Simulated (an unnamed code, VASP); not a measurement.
One calculation of K, two programs

Contents of INCAR:

```
PREC = Accurate ; ENCUT = 520
EDIFF = 1E-6 ; ISMEAR = -1
SIGMA = 0.05 ; LREAL = F
LASPH = T ; NELM = 100
ALGO = Normal ; ISIF = 2
LWAVE = F ; LCHARG = F
GGA = PS ; NBANDS = 16
```

The input KPOINTS:

```
regular mesh
0
Gamma
  10 10 5
```

POSCAR

```
K
1.0
    3.9366040416      0.0000000000      0.0000000000
   -1.9683020208      3.4091991047      0.0000000000
    0.0000000000      0.0000000000      6.3772985475
K
2
Direct
    0.3333333333      0.6666666667      0.2500000000
    0.6666666667      0.3333333333      0.7500000000
```

Input for the unnamed code:

```yaml
crystal:
  lattice:
    - [3.9366040416, 0.0, 0.0]
    - [-1.9683020208, 3.4091991047, 0.0]
    - [0.0, 0.0, 6.3772985475]
  atoms:
    - { symbol: K, position: [0.3333333333, 0.6666666667, 0.25] }
    - { symbol: K, position: [0.6666666667, 0.3333333333, 0.75] }
kpoints:
  mp_grid: { grid: [10, 10, 5] }
scf:
  occupations: { method: fermi_dirac, width: 0.05 }
hamiltonian:
  xc: pbesol
  pseudopotentials: { kind: paw }
output:
  forces: true
  stress: true
  eigenvalues: true
  populations: true
```

Change from the starting cell: volume scaled by 0.6, PAW files.

Alike in both runs: task single point; functional PBEsol; k mesh 10 × 10 × 5; occupations fermi-dirac, width 0.05 eV; no spin polarisation.

|  | VASP | unnamed code |
| --- | --- | --- |
| version | VASP 6.6.1 | unnamed code |
| potentials or method | VASP PAW PBE potentials, release 64 (K_sv) | PAW with the unnamed code's default frozen-core files, scalar-relativistic |
| plane-wave cutoff (eV) | 520 | 420 |
| valence electrons in the cell | 18 | 18 |

```tsv
	VASP	unnamed code	unnamed code less VASP
pressure (GPa)	4.8	4.8	+0.01
```

VASP's potentials were made for PBE, not for PBEsol.

How long it took:

- unnamed code: 3 s of wall time on 1 thread of an Arm Neoverse V1, started by `dft run input.yaml --threads 1 --pin off --max-ram 2048MiB --backend cpu --events-out ev --progress --plain --runs-dir out`.

Each run was timed once on a host shared with other jobs, which can slow it. A time includes anything else that the run computed. The unnamed code was a development build.
